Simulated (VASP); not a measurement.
Write the native input for VASP 6.6.1 that does the following.

```
Task                   : single point
Functional             : PBE
Potentials or basis    : VASP PAW PBE potentials, release 64 (Cd, Se)
Cutoff                 : 500 eV
k mesh                 : 4 × 4 × 4
Occupations            : gaussian, width 0.1 eV
Spin                   : no spin polarisation
Dipole correction      : no
Further INCAR settings : ALGO = Normal; EDIFF = 1e-06; NBANDS = 65
```

The structure of Cd4Se lies in POSCAR:

```
Cd4Se
1.0
    6.1454259777      0.0000000000      0.0000000000
    0.0000000000      6.1454259777      0.0000000000
    0.0000000000      0.0000000000      6.5947494936
Cd Se
8 2
Direct
    0.3324913267      0.8324913267      0.7013684584
    0.1675086733      0.3324913267      0.7013684584
    0.6675086733      0.1675086733      0.7013684584
    0.8324913267      0.6675086733      0.7013684584
    0.6675086733      0.8324913267      0.2986315416
    0.8324913267      0.3324913267      0.2986315416
    0.1675086733      0.6675086733      0.2986315416
    0.3324913267      0.1675086733      0.2986315416
    0.0000000000      0.0000000000      0.0000000000
    0.5000000000      0.5000000000      0.0000000000
```

One way to write it, as run:

INCAR

```
SYSTEM = Cd4Se
ALGO     = Normal         ! electronic algorithm
EDIFF    = 1E-6           ! SCF threshold, eV
ENCUT    = 500            ! plane-wave cutoff, eV
GGA      = PE             ! functional
GGA_COMPAT= .FALSE.      
ISIF     = 2              ! what is computed and relaxed
ISMEAR   = 0              ! smearing method
LASPH    = .TRUE.         ! aspherical terms in the spheres
LCHARG   = .TRUE.         ! write CHGCAR
LELF     = .TRUE.         ! ELF
LREAL    = .FALSE.        ! projectors in reciprocal space
LVHAR    = .TRUE.       
LWAVE    = .FALSE.        ! write WAVECAR
NBANDS   = 65             ! bands
NELM     = 120            ! most SCF steps
PREC     = Accurate       ! precision mode
SIGMA    = 0.1            ! smearing width, eV
```

KPOINTS

```
k-points
0
G
  4 4 4
  0 0 0
```

Potentials or basis: VASP PAW PBE potentials, release 64 (Cd, Se).

Command:

```bash
$ cat potpaw_PBE.64/Cd/POTCAR potpaw_PBE.64/Se/POTCAR > POTCAR
$ mpirun -np 1 vasp_std > vasp.out
```

It gave:

- Pressure: -0.1 GPa
- Largest force: 0.133 eV/Å
- Band gap on the k mesh: zero (bands 54 and 55 overlap by 0.43 eV)

Caveat: semilocal functionals underestimate gaps, and a narrow one can read as zero.

It took 4 min on 1 thread of Oxide Virtual Turin-like Processor, with other jobs on the host, peak memory 0.4 GiB.
